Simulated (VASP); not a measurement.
Runs of VASP 6.6.1 on Cr. The structure is that of space group Im-3m (No. 229), or close to it. The cells are those of the table. 

```csv
task,cell,k mesh for the DOS,occupations for the DOS,gap on the mesh (eV),pressure (GPa)
single point,"a = 2.337 Å, angles 109.5°, 1 atom",-,-,none,58.3
single point,"a = 2.467 Å, angles 109.5°, 1 atom",-,-,none,-0.5
single point,"a = 2.021 Å, angles 109.5°, 1 atom",-,-,none,526.7
single point,"a = 2.425 Å, angles 109.5°, 1 atom",-,-,none,(a)
```

Alike in all rows: level PBE; potentials or basis VASP PAW PBE potentials, release 64 (Cr_pv); no spin polarisation; k mesh 21 × 21 × 21; cutoff (eV) 520; smearing fermi-dirac 0.08 eV.

Task: Fill in the values left out.

Result: (a) 14.2.

Caveats: the run has no spin polarisation.

A gap of «none» marks levels without a gap at the run's occupations.

Timing: 4 timed runs behind this (PBE single point) needed 13 to 25 s of wall time each, on one MPI rank of AMD EPYC 9R45 (Zen 5) or Intel Xeon Platinum 8259CL (Skylake/Cascade Lake). The hosts were shared, so the times are rough.
